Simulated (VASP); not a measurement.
Here is a VASP 6.6.1 calculation.

INCAR

```
SYSTEM = Zn2CdN2
ALGO = Normal
EDIFF = 1E-6
ENCUT = 600
GGA_COMPAT = .False.
ISIF = 2
ISMEAR = -1
LASPH = .True.
LCHARG = .False.
LREAL = .False.
LWAVE = .False.
NBANDS = 31
NELM = 120
PREC = Accurate
SIGMA = 0.05
```

KPOINTS

```
k-points
0
Gamma
  4 4 2
  0 0 0
```

The input POSCAR:

```
Zn2CdN2
1.0
    3.4873700000     -0.0025200000      0.0485400000
   -1.7458600000      3.0388300000     -0.0038300000
    0.0855200000      0.0415900000      6.2102800000
Zn Cd N
2 1 2
Direct
    0.6643700000      0.3277800000      0.1546100000
    0.3353500000      0.6698100000      0.8531100000
    0.0070410164      0.9936142983      0.5005641189
    0.6633400000      0.3345400000      0.7678200000
    0.3327700000      0.6738200000      0.2314000000
```

Potentials or basis: VASP PAW LDA potentials, release 64 (Zn, Cd, N).

Command:

```bash
$ cat potpaw_LDA.64/Zn/POTCAR potpaw_LDA.64/Cd/POTCAR potpaw_LDA.64/N/POTCAR > POTCAR
$ mpirun -np 1 vasp_std > vasp.out
```

**Question.** Predict the largest force.

**Answer.** 0.266 eV/Å.

**Question.** Estimate the band gap on the k mesh.

**Answer.** Zero (bands 23 and 24 overlap by 0.17 eV).

**Question.** Estimate the pressure.

**Answer.** -13.9 GPa.

Forces in eV/Å, atoms in the order of the input:
```
Zn   0.006  0.206 -0.026
Zn  -0.079 -0.044 -0.098
Cd  -0.003 -0.017  0.146
N    0.146  0.052  0.143
N   -0.069 -0.197 -0.164
```

Caveat: the k points lie up to 0.52 Å⁻¹ apart; semilocal functionals underestimate gaps, and a narrow one can read as zero.

Run time: the LDA single point behind this (5 atoms in its input) needed 45 s of wall time on one MPI rank of Intel Xeon (Emerald Rapids). The host was shared with other jobs, which can slow a run.
